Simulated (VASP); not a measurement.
# AgI: elastic constants with LDA

Crystal: AgI.

```
Ag I
1.0
     0.00000    3.09243    3.09243
     3.09243    0.00000    3.09243
     3.09243    3.09243    0.00000
Ag I
1 1
Direct
  0.00000 0.00000 0.00000
  0.75000 0.75000 0.75000
```

- Program: VASP 6.6.1
- Task: elastic constants
- Functional: LDA
- Potentials or basis: VASP PAW LDA potentials, release 64 (Ag, I)
- Cutoff: 500 eV
- k mesh: 6 × 6 × 6
- Occupations: gaussian, width 0.01 eV
- Spin: no spin polarisation
- Dipole correction: no
- Ions in elastic constants: relaxed
- Further INCAR settings: ALGO = Normal; EDIFF = 1e-08; NBANDS = 16; IBRION = 6; POTIM = 0.015; NSW = 1; ISIF = 3

* Elastic constants C11, C12, C44: 63, 61, 5 GPa
* Voigt bulk modulus: 61 GPa
* Highest phonon frequency at Γ, LO-TO splitting left out: 142 cm⁻¹

Phonon frequencies in cm⁻¹ (negative: imaginary):
```
              q point        frequencies
(0.000, 0.000, 0.000)  0 0 0 142 142 142
```

Elastic tensor in Voigt notation (GPa, in the Cartesian axes of the cell as first typed):
```
63 61 61  0  0  0
61 63 61  0  0  0
61 61 63  0  0  0
 0  0  0  5  0  0
 0  0  0  0  5  0
 0  0  0  0  0  5
```

Clamped-ion elastic tensor (GPa):
```
63 61 61  0  0  0
61 63 61  0  0  0
61 61 63  0  0  0
 0  0  0 47  0  0
 0  0  0  0 47  0
 0  0  0  0  0 47
```

Run time: 2.8 min on 1 thread of Intel(R) Xeon(R) 6975P-C (Granite Rapids), with other jobs on the host, peak memory 0.23 GiB.

Pressure term: the cell is under a pressure of 4.0 GPa, the mean of the first three numbers on OUTCAR's first "in kB" line. By the convention of its IBRION = 6 tables, VASP leaves the pressure out of the nine constants of the upper-left block (C11, C12, …, C33). The slopes of stress against strain, which give the moduli and decide stability, include it. So 4.0 GPa was added to those nine, and the others, such as C44, are unchanged. That makes C11 63 GPa in place of 59, and the Voigt bulk modulus 61 GPa in place of 57.

Caveat: the cell is under stress, which shifts elastic constants.
